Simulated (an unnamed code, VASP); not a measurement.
# One calculation of FePt, two programs

POSCAR

```
FePt
1.0
    2.7235000000      0.0000000000      0.0000000000
    0.0000000000      2.7235000000      0.0000000000
    0.0000000000      0.0000000000      3.7200000000
Pt Fe
1 1
Direct
    0.5000000000      0.5000000000      0.5000000000
    0.0000000000      0.0000000000      0.0000000000
```

Contents of INCAR.step1:

```
SYSTEM = FePt
PREC = Accurate ; ENCUT = 660
ISMEAR = -1 ; SIGMA = 0.05
LREAL = .FALSE. ; LASPH = .TRUE.
NELM = 200 ; ISPIN = 2
MAGMOM = 0 3 ; LMAXMIX = 4
NBANDS = 20 ; GGA = PE
ALGO = Normal ; EDIFF = 1E-5
LWAVE = .TRUE. ; LCHARG = .FALSE.
GGA_COMPAT = .FALSE.
```

INCAR.step2

```
SYSTEM = FePt
PREC = Accurate ; ENCUT = 660
EDIFF = 1E-6 ; ISMEAR = -1
SIGMA = 0.05 ; LREAL = .FALSE.
LASPH = .TRUE. ; NELM = 200
ALGO = Normal ; ISIF = 2
LWAVE = .FALSE. ; LCHARG = .TRUE.
ISPIN = 2 ; MAGMOM = 0 3
LORBIT = 11 ; LMAXMIX = 4
METAGGA = R2SCAN ; LMIXTAU = .TRUE.
LELF = .TRUE. ; LVHAR = .TRUE.
NBANDS = 20 ; ISTART = 1
GGA_COMPAT = .FALSE.
```

Contents of KPOINTS:

```
regular mesh
0
G
  10 10 7
  0 0 0
```

Contents of input.yaml:

```yaml
crystal:
  lattice:
    - [2.7235, 0.0, 0.0]
    - [0.0, 2.7235, 0.0]
    - [0.0, 0.0, 3.72]
  atoms:
    - { symbol: Pt, position: [0.5, 0.5, 0.5] }
    - { symbol: Fe, position: [0.0, 0.0, 0.0], spin: 3.0 }
hamiltonian:
  xc: r2scan
  pseudopotentials: { kind: paw }
magnetization:
  spin_polarized: true
kpoints:
  mp_grid: { grid: [10, 10, 7] }
  band_path:
    path:
      - [[0.0, 0.0, 0.0], [0.0, 0.5, 0.0], [0.5, 0.5, 0.0], [0.0, 0.0, 0.0], [0.0, 0.0, 0.5], [0.0, 0.5, 0.5], [0.5, 0.5, 0.5], [0.0, 0.0, 0.5]]
      - [[0.0, 0.5, 0.0], [0.0, 0.5, 0.5]]
      - [[0.5, 0.5, 0.0], [0.5, 0.5, 0.5]]
    npoints: 14
scf:
  occupations: { method: fermi_dirac, width: 0.05 }
  n_extra_bands: 6
output:
  forces: true
  stress: true
  eigenvalues: true
  fatbands: false
  write_density: true
  write_potential: true
  elf: true
  volumetric_format: npy
```

Alike in both runs: functional r2SCAN; k mesh 10 × 10 × 7; occupations fermi-dirac, width 0.05 eV; collinear spin.

|  | VASP | unnamed code |
| --- | --- | --- |
| version | VASP 6.6.1 | unnamed code |
| potentials or method | VASP PAW PBE potentials, release 64 (Pt, Fe) | unnamed-code PAW |
| plane-wave cutoff (eV) | 660 | 500 |
| valence electrons in the cell | 18 | 34 |
| task | single point | band structure |

|  | VASP | unnamed code | unnamed code less VASP |
| --- | --- | --- | --- |
| gap on the k mesh at the Fermi level (eV) | none | none | - |
| pressure (GPa) | 2.4 | 2.3 | -0.17 |
| traceless stress, the component that is largest in VASP (GPa) | -1.09 | -1.04 | +0.049 |
| net moment per atom (μB) | 1.80 | 1.80 | +0.005 |
| size of the moment on the site where the two differ most (μB) | 0.36 | 0.43 | +0.072 |

VASP's potentials were made for PBE, not for r2SCAN. Site moments also hang on the region over which each program counts them. A gap of «none» marks a metal or a gap that the smearing closes. VASP's potentials hold 18 valence electrons a cell and the unnamed code's 34, so a difference there can come from the potentials and not from the codes.

Spin-orbit coupling is off throughout. Noted on the unnamed code's run: the magnetic or orbital state may not be the lowest.

How long it took:

- unnamed code: 54 s of wall time on 2 threads of an Intel Xeon at 2.5 GHz (Skylake/Cascade Lake), started by `dft run input.yaml --threads 2 --pin off --max-ram 5632MiB --backend cpu --events-out ev --progress --plain --runs-dir out`.

Each run was timed once on a shared host, so it is rough. A time includes anything else that the run computed. The unnamed code was a development build. These times show the scale of the cost.
